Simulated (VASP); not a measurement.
KF, 2 atoms in the cell. It takes space group Pm-3m (No. 221, cubic). The conventional cell has a = 3.179 Å, b = 3.179 Å, c = 3.179 Å, α = 90.00°, β = 90.00°, γ = 90.00°. Within 3.6 Å of K (site symmetry m-3m) lie 8 F at 2.75 Å and 6 K at 3.18 Å. F (site symmetry m-3m) has 8 K at 2.75 Å and 6 F at 3.18 Å within 3.6 Å. 

* Program: VASP 6.6.1
* Task: G0W0 quasiparticle levels
* Functional: PBE
* Potentials or basis: VASP PAW PBE potentials, release 64 (K_sv_GW, F_GW)
* Cutoff: 500 eV
* k mesh: 6 × 6 × 6
* Occupations: gaussian, width 0.01 eV
* Spin: no spin polarisation
* Dipole correction: no
* GW scheme: G0W0
* GW iterations: 1
* Cutoff of the response function: 150
* Frequency points: 48
* Empty bands: 42
* Further INCAR settings: ALGO = EVGW0; EDIFF = 1e-08; NBANDS = 50

Potentials or basis: VASP PAW PBE potentials, release 64 (K_sv_GW, F_GW).

The run is started by

```console
$ cat potpaw_PBE.64/K_sv_GW/POTCAR potpaw_PBE.64/F_GW/POTCAR > POTCAR
$ cp INCAR.step1 INCAR
$ mpirun -np 1 vasp_std > vasp.out
$ cp INCAR.step2 INCAR
$ mpirun -np 1 vasp_std > vasp.out
$ cp INCAR.step3 INCAR
$ mpirun -np 1 vasp_std > vasp.out
```

Hardware: 1 thread of AMD EPYC 9R45 96-Core Processor (Zen 5) (shared host).

**Question.** Estimate the wall time of this run.

**Answer.** Run time: 4.6 min on 1 thread of AMD EPYC 9R45 96-Core Processor (Zen 5), on a shared host, peak memory 0.39 GiB. Counts: k points 20.
